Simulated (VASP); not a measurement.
# Y (P6_3/mmc) in VASP: a series of runs

The runs below take Y through single point, with LDA.

Program: VASP 6.6.1. These are calculated values, not measurements. Logs are shortened: lines on timing, memory, paths and dates and some standing lists are left out, and cuts for length are marked.

## (1) The cell of the first run

It takes space group P6_3/mmc (No. 194, hexagonal). The conventional cell has a = 3.539 Å, b = 3.539 Å, c = 5.525 Å, α = 90.00°, β = 90.00°, γ = 120.00°. Within 4.5 Å of Y (site symmetry -6m2) lie 12 Y at 3.44 to 3.54 Å.

## (2) Single point, LDA

File INCAR:

```
SYSTEM = Y
  ALGO = Normal
  EDIFF = 1E-6
  ENCUT = 520
  GGA = CA
  ISIF = 2
  ISMEAR = 1
  LASPH = .TRUE.
  LCHARG = .TRUE.
  LELF = .TRUE.
  LREAL = .FALSE.
  LVHAR = .TRUE.
  LWAVE = .FALSE.
  NBANDS = 18
  NELM = 80
  PREC = Accurate
  SIGMA = 0.01
```

File KPOINTS:

```
k-points
0
G
  10 10 6
  0 0 0
```

File POSCAR:

```
Y
1.0
    3.5392700426      0.0000000000      0.0000000000
   -1.7696350213      3.0650977678      0.0000000000
    0.0000000000      0.0000000000      5.5248319794
Y
2
Direct
    0.3333333333      0.6666666667      0.2500000000
    0.6666666667      0.3333333333      0.7500000000
```

Potentials or basis: VASP PAW LDA potentials, release 64 (Y_sv).

The run is started by

```
cat potpaw_LDA.64/Y_sv/POTCAR > POTCAR
mpirun -np 1 vasp_std > vasp.out
```

OUTCAR:

```text
SYSTEM = Y
   EDIFF = 1E-6
   ENCUT = 520
   GGA = CA
   ISIF = 2
   ISMEAR = 1
   LASPH = .TRUE.
   LREAL = .FALSE.
   NELM = 80
   PREC = Accurate

 ion  position               nearest neighbor table
   1  0.333  0.667  0.250-   2 3.44   2 3.44   2 3.44   2 3.44   2 3.44   2 3.44
   2  0.667  0.333  0.750-   1 3.44   1 3.44   1 3.44   1 3.44   1 3.44   1 3.44

  LATTYP: Found a hexagonal cell.
 ALAT       =     3.5392700426
 C/A-ratio  =     1.5610088840

  Lattice vectors:

 A1 = (   3.5392700426,   0.0000000000,   0.0000000000)
 A2 = (  -1.7696350213,   3.0650977678,   0.0000000000)
 A3 = (   0.0000000000,   0.0000000000,   5.5248319794)

Analysis of symmetry for initial positions (statically):
=====================================================================
 Subroutine PRICEL returns:
 Original cell was already a primitive cell.

 Routine SETGRP: Setting up the symmetry group for a
 hexagonal supercell.

 Subroutine GETGRP returns: Found 24 space group operations
 (whereof 12 operations were pure point group operations)
 out of a pool of 24 trial point group operations.

The static configuration has the point symmetry D_3d.
 The point group associated with its full space group is D_6h.

Analysis of symmetry for dynamics (positions and initial velocities):
=====================================================================
 Subroutine PRICEL returns:
 Original cell was already a primitive cell.

 Routine SETGRP: Setting up the symmetry group for a
 hexagonal supercell.

 Subroutine GETGRP returns: Found 24 space group operations
 (whereof 12 operations were pure point group operations)
 out of a pool of 24 trial point group operations.

The dynamic configuration has the point symmetry D_3d.
 The point group associated with its full space group is D_6h.

 Subroutine INISYM returns: Found 24 space group operations
 (whereof 12 operations are pure point group operations),
 and found     1 'primitive' translations

----------------------------------------------------------------------------------------

                                     Primitive cell

  volume of cell :      59.9345

  direct lattice vectors                    reciprocal lattice vectors
     3.539270043  0.000000000  0.000000000     0.282544137  0.163126934  0.000000000
    -1.769635021  3.065097768  0.000000000     0.000000000  0.326253867  0.000000000
     0.000000000  0.000000000  5.524831979     0.000000000  0.000000000  0.181000980

  length of vectors
     3.539270043  3.539270043  5.524831979     0.326253867  0.326253867  0.181000980

  position of ions in fractional coordinates (direct lattice)
     0.333333333  0.666666667  0.250000000
     0.666666667  0.333333333  0.750000000

  ion indices of the primitive-cell ions
   primitive index   ion index
                 1           1
                 2           2

----------------------------------------------------------------------------------------

 KPOINTS: k-points

Automatic generation of k-mesh.
 Grid dimensions read from file:
 generate k-points for:   10   10    6

 Generating k-lattice:

  Cartesian coordinates                     Fractional coordinates (reciprocal lattice)
     0.028254414  0.016312693  0.000000000     0.100000000  0.000000000  0.000000000
     0.000000000  0.032625387  0.000000000     0.000000000  0.100000000  0.000000000
     0.000000000  0.000000000  0.030166830     0.000000000  0.000000000  0.166666667

  Length of vectors
     0.032625387  0.032625387  0.030166830

  Shift w.r.t. Gamma in fractional coordinates (k-lattice)
     0.000000000  0.000000000  0.000000000

 Subroutine IBZKPT returns following result:
 ===========================================

 Found     56 irreducible k-points:

 Following reciprocal coordinates:
            Coordinates               Weight
  0.000000  0.000000  0.000000      1.000000
  0.100000  0.000000  0.000000      6.000000
  0.200000  0.000000  0.000000      6.000000
  0.300000  0.000000  0.000000      6.000000
  0.400000 -0.000000  0.000000      6.000000
  0.500000  0.000000  0.000000      3.000000
[... 16 lines left out ...]
  0.300000  0.100000  0.166667     24.000000
  0.400000  0.100000  0.166667     24.000000
 [... further k-points ...]
   k-points           NKPTS =     56   k-points in BZ     NKDIM =     56   number of bands    NBANDS=     18
   number of dos      NEDOS =    301   number of ions     NIONS =      2
   total plane-waves  NPLWV =  32928
   dimension x,y,z NGX =    28 NGY =   28 NGZ =   42
   dimension x,y,z NGXF=    56 NGYF=   56 NGZF=   84
   ions per type =               2
   NGX,Y,Z   is equivalent  to a cutoff of  13.15, 13.15, 12.64 a.u.
   NGXF,Y,Z  is equivalent  to a cutoff of  26.30, 26.30, 25.28 a.u.
 SYSTEM =  Y
   PREC   = accura    normal or accurate (medium, high low for compatibility)
   ISTART =      0    job   : 0-new  1-cont  2-samecut
   ICHARG =      2    charge: 1-file 2-atom 10-const
   ISPIN  =      1    spin polarized calculation?
   LNONCOLLINEAR =      F non collinear calculations
   LSORBIT =      F    spin-orbit coupling
   LASPH  =      T    aspherical Exc in radial PAW
   ENCUT  =  520.0 eV  38.22 Ry    6.18 a.u.   6.58  6.58 10.27*2*pi/ulx,y,z
   NELM   =     80;   NELMIN=  2; NELMDL= -5     # of ELM steps
   EDIFF  = 0.1E-05   stopping-criterion for ELM
   LREAL  =      F    real-space projection
   EDIFFG = 0.1E-04   stopping-criterion for IOM
   NSW    =      0    number of steps for IOM
   IBRION =     -1    ionic relax: 0-MD 1-quasi-New 2-CG
   NFREE  =      0    steps in history (QN), initial steepest desc. (CG)
   ISIF   =      2    stress and relaxation
   ISYM   =      2    0-nonsym 1-usesym 2-fastsym
   POTIM  = 0.5000    time-step for ionic-motion
   TEBEG  =    0.0;   TEEND  =   0.0 temperature during run
   PSTRESS=    0.0 pullay stress
   NELECT =      22.0000    total number of electrons
   NUPDOWN=      -1.0000    fix difference up-down
   EMIN   =  10.00;   EMAX   =-10.00  energy-range for DOS
   EFERMI =   0.00;   METHOD = LEGACY
   ISMEAR =     1;   SIGMA  =   0.01  broadening in eV -4-tet -1-fermi 0-gaus
   EFERMI_NEDOS =   21; number of points for ismear=-14 and -15
   IALGO  =     38    algorithm
   IMIX   =      4    mixing-type and parameters
     AMIX     =   0.40;   BMIX     =  1.00
     AMIX_MAG =   1.60;   BMIX_MAG =  1.00
  volume/ion in A,a.u.               =      29.97       202.23
  Fermi-wavevector in a.u.,A,eV,Ry     =   1.172168  2.215077 18.694117  1.373979
  Thomas-Fermi vector in A             =   2.308601
   LORBIT       =      0    0 simple, 1 ext, 2 COOP (PROOUT), +10 PAW based schemes
   GGA     = CA    functional components
   LHFCALC =     F    Hartree Fock is set to
   AEXX    =    0.0000 exact exchange contribution
   IVDW    =     0    specifies the selected vdW correction
   LEPSILON=     F    determine dielectric tensor
   LRPA    =     F    only Hartree local field effects (RPA)
 non-spin polarized calculation
 Methfessel and Paxton  Order N= 1 SIGMA  =   0.01
  energy-cutoff  :      520.00
  volume of cell :       59.93
 maximum number of plane-waves:      1641
 NGX is ok and might be reduce to    28

 number of electron      22.0000000 magnetization

 Free energy of the ion-electron system (eV)
  ---------------------------------------------------
  ext. energy  EPLUGINS =         0.00000000
  ---------------------------------------------------
  free energy    TOTEN  =       -13.89640098 eV

  energy without entropy =      -13.89631931  energy(sigma->0) =      -13.89637376

 E-fermi :   3.3117     XC(G=0): -10.0054

 val. band max:        3.3101124081   @ k =   0.2000   0.0000   0.3333
 cond. band min:       3.3153582122   @ k =   0.4000   0.2000   0.3333
 fundamental gap:      0.0052458040
 Fermi energy:         3.3116682076

 k-point     1 :       0.0000    0.0000    0.0000
  band No.  band energies     occupation
      1     -38.9612      2.00000
      2     -38.8474      2.00000
      3     -19.4953      2.00000
      4     -18.8413      2.00000
      5     -18.8413      2.00000
      6     -18.7177      2.00000
[... 10 lines left out ...]
     17       6.1748      0.00000
     18       6.1748      0.00000

 k-point     2 :       0.1000    0.0000    0.0000
  band No.  band energies     occupation
      1     -38.9538      2.00000
      2     -38.8449      2.00000
      3     -19.4710      2.00000
      4     -18.8905      2.00000
      5     -18.8581      2.00000
      6     -18.7694      2.00000
[... 10 lines left out ...]
     17       5.9357      0.00000
     18       5.9584      0.00000

 k-point     3 :       0.2000    0.0000    0.0000
  band No.  band energies     occupation
      1     -38.9336      2.00000
      2     -38.8388      2.00000
      3     -19.4030      2.00000
      4     -19.0197      2.00000
      5     -18.9000      2.00000
      6     -18.8996      2.00000
[... 10 lines left out ...]
     17       6.3592      0.00000
     18       6.5301      0.00000

 k-point     4 :       0.3000    0.0000    0.0000
  band No.  band energies     occupation
      1     -38.9067      2.00000
      2     -38.8331      2.00000
      3     -19.3049      2.00000
      4     -19.1795      2.00000
      5     -19.0513      2.00000
      6     -18.9490      2.00000
[... 375 lines left out ...]
      4     -19.0784      2.00000
      5     -19.0350      2.00000
      6     -18.9185      2.00000
[... 10 lines left out ...]
     17       6.8207      0.00000
     18       7.2935      0.00000

 k-point    23 :       0.3000    0.1000    0.1667
  band No.  band energies     occupation
      1     -38.8860      2.00000
      2     -38.8355      2.00000
      3     -19.3225      2.00000
      4     -19.1910      2.00000
      5     -19.0984      2.00000
      6     -18.9763      2.00000
[... 10 lines left out ...]
     17       7.8488      0.00000
     18       8.0829      0.00000

 k-point    24 :       0.4000    0.1000    0.1667
  band No.  band energies     occupation
      1     -38.8678      2.00000
      2     -38.8354      2.00000
      3     -19.3715      2.00000
      4     -19.2419      2.00000
      5     -19.0900      2.00000
      6     -18.9975      2.00000
[... 10 lines left out ...]
     17       8.4646      0.00000
     18       8.7416      0.00000

 [... further k-points ...]
[... 5 lines left out ...]
  --------------------------------------------------------------------------------------
  -------------------------------------------------------------------------------------
  Total        0.0605476      0.0605476     -0.2735557      0.0000000      0.0000000      0.0000000
  in kB        1.6185649      1.6185649     -7.3127243      0.0000000      0.0000000      0.0000000
  external PRESSURE =      -1.3585315 kB  Pullay stress =       0.0000000 kB

 VOLUME and BASIS-vectors are now :
 -----------------------------------------------------------------------------
  energy-cutoff  :      520.00
  volume of cell :       59.93
      direct lattice vectors                 reciprocal lattice vectors
     3.539270043  0.000000000  0.000000000     0.282544137  0.163126934  0.000000000
    -1.769635021  3.065097768  0.000000000     0.000000000  0.326253867  0.000000000
     0.000000000  0.000000000  5.524831979     0.000000000  0.000000000  0.181000980

 POSITION                                       TOTAL-FORCE (eV/Angst)
 -----------------------------------------------------------------------------------
     -0.00000      2.04340      1.38121         0.000000     -0.000000      0.000000
      1.76964      1.02170      4.14362        -0.000000      0.000000      0.000000
 -----------------------------------------------------------------------------------
    total drift:                               -0.000000      0.000000     -0.000000

  FREE ENERGIE OF THE ION-ELECTRON SYSTEM (eV)
  ---------------------------------------------------
  free  energy   TOTEN  =       -13.8964009794 eV

  energy  without entropy=      -13.8963193105  energy(sigma->0) =      -13.89637376
```

It took 99 s on 1 thread of Oxide Virtual Turin-like, shared host; peak memory 0.15 GiB.

Results:

| Quantity | Value |
| --- | --- |
| Free energy | -13.8964 eV |
| Pressure | -0.1 GPa |
| Band gap on the k mesh | zero (bands 11 and 12 overlap by 1.77 eV) |

Levels at points of the mesh, in eV from the Fermi level:
```tsv
k point	band 8	band 9	band 10	band 11	band 12	band 13	band 14	band 15
(0.00, 0.00, 0.00)	-21.98	-4.83	-2.04	1.29	1.73	1.73	2.12	2.42
(0.50, 0.00, 0.00)	-22.10	-1.74	-1.41	-0.98	0.07	1.41	1.54	2.22
(0.00, 0.00, 0.50)	-22.09	-3.27	-3.27	0.97	0.97	1.64	1.64	1.64
(0.50, 0.00, 0.50)	-22.18	-1.83	-1.83	0.01	0.01	1.66	1.66	2.89
```

## (3) Single point, LDA

File INCAR:

```
PREC     = Accurate       # precision mode
ENCUT    = 520            # plane-wave cutoff, eV
EDIFF    = 1E-6           # SCF threshold, eV
ISMEAR   = 1              # smearing method
SIGMA    = 0.1            # smearing width, eV
LREAL    = False          # projectors in reciprocal space
LASPH    = True           # aspherical terms in the spheres
NELM     = 100            # most SCF steps
ALGO     = Normal         # electronic algorithm
ISIF     = 2              # what is computed and relaxed
LWAVE    = False          # write WAVECAR
LCHARG   = True           # write CHGCAR
GGA      = CA             # functional
LELF     = True           # ELF
LVHAR    = True         
NBANDS   = 18             # bands
```

File KPOINTS:

```
Automatic mesh
0
Gamma
  10 10 6
```

POSCAR is that of step 2.

Potentials or basis: VASP PAW LDA potentials, release 64 (Y_sv).

The run is started by

```
cat potpaw_LDA.64/Y_sv/POTCAR > POTCAR
mpirun -np 1 vasp_std > vasp.out
```

Run time: 81 s. Hardware: 1 thread of Oxide Virtual Turin-like, shared host; peak memory 0.16 GiB.

The run converged. Its results:

```yaml
Free_energy: -13.8966 eV
Pressure: -0.1 GPa
Band_gap_on_the_k_mesh: zero (bands 11 and 12 overlap by 1.77 eV)
```

Stress tensor (GPa, compression positive):
```
 0.08  0.00  0.00
 0.00  0.08  0.00
 0.00  0.00 -0.59
```

Levels at points of the mesh, in eV from the Fermi level:
| k point | band 7 | band 8 | band 9 | band 10 | band 11 | band 12 | band 13 | band 14 | band 15 | band 16 |
| --- | --- | --- | --- | --- | --- | --- | --- | --- | --- | --- |
| (0.00, 0.00, 0.00) | -22.04 | -21.98 | -4.84 | -2.05 | 1.28 | 1.72 | 1.72 | 2.11 | 2.41 | 2.41 |
| (0.50, 0.00, 0.00) | -22.20 | -22.11 | -1.75 | -1.42 | -0.99 | 0.06 | 1.41 | 1.53 | 2.21 | 5.38 |
| (0.00, 0.00, 0.50) | -22.10 | -22.10 | -3.28 | -3.28 | 0.96 | 0.96 | 1.63 | 1.63 | 1.63 | 1.63 |
| (0.50, 0.00, 0.50) | -22.19 | -22.19 | -1.84 | -1.84 | 0.00 | 0.00 | 1.65 | 1.65 | 2.88 | 2.88 |

## (4) Single point, LDA

File INCAR:

```
PREC = Accurate
ENCUT = 520
EDIFF = 1E-7
ISMEAR = 1
SIGMA = 0.2
LREAL = F
LASPH = T
NELM = 100
ALGO = Normal
ISIF = 2
LWAVE = F
LCHARG = T
GGA = CA
LELF = T
LVHAR = T
NBANDS = 18
```

KPOINTS is that of step 3.

POSCAR is that of step 3.

The run is started by

```
cat potpaw_LDA.64/Y_sv/POTCAR > POTCAR
mpirun -np 1 vasp_std > vasp.out
```

Wall time 77 s (1 thread of Oxide Virtual Turin-like, shared host); peak memory 0.16 GiB.

Results (log left out):

| Item | Value |
| --- | --- |
| Free energy | -13.8952 eV |
| Pressure | -0.2 GPa |
| Band gap on the k mesh | zero (bands 11 and 12 overlap by 1.77 eV) |

Stress tensor (GPa, compression positive):
```
-0.06  0.00  0.00
 0.00 -0.06  0.00
 0.00  0.00 -0.49
```

Levels at points of the mesh, in eV from the Fermi level:
```
           k point  band 7  band 8  band 9  band 10  band 11  band 12  band 13  band 14  band 15  band 16
(0.00, 0.00, 0.00)  -22.02  -21.97   -4.82    -2.03     1.30     1.74     1.74     2.13     2.43     2.43
(0.50, 0.00, 0.00)  -22.18  -22.09   -1.73    -1.40    -0.97     0.08     1.42     1.55     2.23     5.40
(0.00, 0.00, 0.50)  -22.08  -22.08   -3.26    -3.26     0.98     0.98     1.65     1.65     1.65     1.65
(0.50, 0.00, 0.50)  -22.17  -22.17   -1.82    -1.82     0.02     0.02     1.67     1.67     2.90     2.90
```

## (5) Single point, LDA

File INCAR:

```
SYSTEM = Y
PREC     = Accurate       ! precision mode
ENCUT    = 520            ! plane-wave cutoff, eV
EDIFF    = 1E-6           ! SCF threshold, eV
ISMEAR   = 1              ! smearing method
SIGMA    = 0.3            ! smearing width, eV
LREAL    = .False.        ! projectors in reciprocal space
LASPH    = .True.         ! aspherical terms in the spheres
NELM     = 60             ! most SCF steps
ALGO     = Normal         ! electronic algorithm
ISIF     = 2              ! what is computed and relaxed
LWAVE    = .False.        ! write WAVECAR
LCHARG   = .False.        ! write CHGCAR
NBANDS   = 18             ! bands
```

File KPOINTS:

```
Automatic mesh
0
Gamma
  10 10 6
  0 0 0
```

POSCAR is that of step 4.

The run is started by

```
cat potpaw_LDA.64/Y_sv/POTCAR > POTCAR
mpirun -np 1 vasp_std > vasp.out
```

Wall time 86 s (1 thread of Oxide Virtual Turin-like, shared host); peak memory 0.16 GiB.

Results (log left out):

```
Free energy            : -13.8970 eV
Pressure               : -0.2 GPa
Band gap on the k mesh : zero (bands 11 and 12 overlap by 1.77 eV)
```

Stress tensor (GPa, compression positive):
```
-0.14  0.00  0.00
 0.00 -0.14  0.00
 0.00  0.00 -0.31
```

Levels at points of the mesh, in eV from the Fermi level:
| k point | band 9 | band 10 | band 11 | band 12 | band 13 | band 14 |
| --- | --- | --- | --- | --- | --- | --- |
| (0.00, 0.00, 0.00) | -4.81 | -2.02 | 1.31 | 1.76 | 1.76 | 2.14 |
| (0.50, 0.00, 0.00) | -1.72 | -1.38 | -0.96 | 0.09 | 1.44 | 1.56 |
| (0.00, 0.00, 0.50) | -3.25 | -3.25 | 0.99 | 0.99 | 1.66 | 1.66 |
| (0.50, 0.00, 0.50) | -1.81 | -1.81 | 0.03 | 0.03 | 1.68 | 1.68 |

## (6) Single point, LDA

File INCAR:

```
SYSTEM = Y
PREC = Accurate
ENCUT = 520
EDIFF = 1E-7
ISMEAR = 1
SIGMA = 1.0
LREAL = .FALSE.
LASPH = .TRUE.
NELM = 100
ALGO = Normal
ISIF = 2
LWAVE = .FALSE.
LCHARG = .FALSE.
GGA = CA
NBANDS = 18
```

File KPOINTS:

```
Automatic mesh
0
G
  10 10 6
  0 0 0
```

POSCAR is that of step 5.

Potentials or basis: VASP PAW LDA potentials, release 64 (Y_sv).

The run is started by

```
cat potpaw_LDA.64/Y_sv/POTCAR > POTCAR
mpirun -np 1 vasp_std > vasp.out
```

Run time: 84 s. Hardware: 1 thread of Oxide Virtual Turin-like, shared host; peak memory 0.17 GiB.

It converged, with:

- Free energy: -13.9460 eV
- Pressure: -0.2 GPa
- Band gap on the k mesh: zero (bands 11 and 12 overlap by 1.76 eV)

Stress tensor (GPa, compression positive):
```
-0.31  0.00  0.00
 0.00 -0.31  0.00
 0.00  0.00  0.10
```

Levels at points of the mesh, in eV from the Fermi level:
```tsv
k point	band 7	band 8	band 9	band 10	band 11	band 12	band 13	band 14	band 15	band 16
(0.00, 0.00, 0.00)	-22.02	-21.99	-4.83	-2.03	1.29	1.75	1.75	2.12	2.43	2.43
(0.50, 0.00, 0.00)	-22.20	-22.09	-1.73	-1.39	-0.98	0.08	1.41	1.54	2.23	5.40
(0.00, 0.00, 0.50)	-22.08	-22.08	-3.26	-3.26	0.97	0.97	1.65	1.65	1.65	1.65
(0.50, 0.00, 0.50)	-22.19	-22.19	-1.82	-1.82	0.02	0.02	1.67	1.67	2.89	2.89
```

Caveat: so wide a smearing shifts energies and pressures.

## (7) Overview

```csv
smearing,gap on the mesh (eV),pressure (GPa)
methfessel-paxton 0.01 eV,none,-0.1
methfessel-paxton 0.1 eV,none,-0.1
methfessel-paxton 0.2 eV,none,-0.2
methfessel-paxton 0.3 eV,none,-0.2
methfessel-paxton 1 eV,none,-0.2
```

Alike in all rows: task single point; level LDA; potentials or basis VASP PAW LDA potentials, release 64 (Y_sv); no spin polarisation; cell as given; k mesh 10 × 10 × 6; cutoff (eV) 520.

Caveats: so wide a smearing shifts energies and pressures (at least some runs).

Total energies depend on the potentials used, so only differences within one code and one set of settings carry meaning.

The gap in the log of VASP goes by the Fermi energy; the results here count the filled bands.